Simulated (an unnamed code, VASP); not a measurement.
## CoSi2 in VASP and in the unnamed code

```
Co Si
1.0
     0.00000    2.66000    2.66000
     2.66000    0.00000    2.66000
     2.66000    2.66000    0.00000
Co Si
1 2
Direct
  0.00000 0.00000 0.00000
  0.25000 0.25000 0.25000
  0.75000 0.75000 0.75000
```

Alike in both runs: task single point; functional LDA; k mesh 6 × 6 × 6; occupations gaussian, width 0.1 eV; no spin polarisation.

|  | VASP | unnamed code |
| --- | --- | --- |
| version | VASP 6.6.1 | unnamed code |
| potentials or method | VASP PAW LDA potentials, release 64 (Co, Si), cutoff 600 eV | scalar-relativistic, plane waves, PAW |
| valence electrons in the cell | 17 | 25 |

The unnamed code gave:

- gap on the k mesh at the Fermi level (eV): none
- pressure (GPa): -4.9

Task: Which values does VASP return?

Result: gap on the k mesh at the Fermi level (eV): none; pressure (GPa): -4.8.

LDA's correlation is that of Perdew and Zunger in VASP and of Perdew and Wang (1992) in the unnamed code. A gap of «none» marks a metal or a gap that the smearing closes. VASP's potentials hold 17 valence electrons a cell and the unnamed code's 25, so a difference there can come from the potentials and not from the codes.

Time and hardware:

|  | VASP | unnamed code |
| --- | --- | --- |
| wall time | not given | 0.35 s |
| run on | 1 core | 4 threads |
| processor | Intel Xeon 6975P-C | Intel Xeon Platinum 8488C (Sapphire Rapids) |
| launch command | `mpirun -np 1 vasp_std > vasp.out` | `dft run input.yaml --threads 4 --pin off --max-ram 11264MiB --backend cpu --events-out ev --progress --plain --runs-dir out` |

Each run was timed once on a shared host, so it is rough. A run may also have computed things that aren't shown. The unnamed code was a development build. These times show the scale of the cost.
